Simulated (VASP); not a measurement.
A run of VASP 6.6.1:

File INCAR:

```
PREC     = Accurate       # precision mode
ENCUT    = 520            # plane-wave cutoff, eV
EDIFF    = 1E-6           # SCF threshold, eV
ISMEAR   = 0              # smearing method
SIGMA    = 0.15           # smearing width, eV
LREAL    = False          # projectors in reciprocal space
LASPH    = True           # aspherical terms in the spheres
NELM     = 150            # most SCF steps
ALGO     = Normal         # electronic algorithm
ISIF     = 2              # what is computed and relaxed
LWAVE    = False          # write WAVECAR
LCHARG   = False          # write CHGCAR
ISPIN    = 2              # spin polarisation
MAGMOM   = 4.41 0.25      # initial moments
LORBIT   = 11             # projections on sites
LMAXMIX  = 4              # l up to which the mixer works
GGA      = PS             # functional
NBANDS   = 20             # bands
```

KPOINTS

```
regular mesh
0
Gamma
  20 20 20
```

File POSCAR:

```
MnO
1.0
   -0.9331815243      1.8663630486      1.8663630486
    1.8663630486     -0.9331815243      1.8663630486
    1.8663630486      1.8663630486     -0.9331815243
Mn O
1 1
Direct
    0.0000000000      0.0000000000      0.0000000000
    0.5000000000      0.5000000000      0.5000000000
```

Potentials or basis: VASP PAW PBE potentials, release 64 (Mn_pv, O).

Run with:

```bash
$ cat potpaw_PBE.64/Mn_pv/POTCAR potpaw_PBE.64/O/POTCAR > POTCAR
$ mpirun -np 1 vasp_std > vasp.out
```

Hardware: 1 thread of Intel(R) Xeon(R) 6975P-C (Granite Rapids), on a shared host.

**Question.** Estimate the wall time of this run.

**Answer.** It took 73 s on 1 thread of Intel(R) Xeon(R) 6975P-C (Granite Rapids) (shared host), peak memory 0.3 GiB. Counts: scf iterations 16, k points 286.
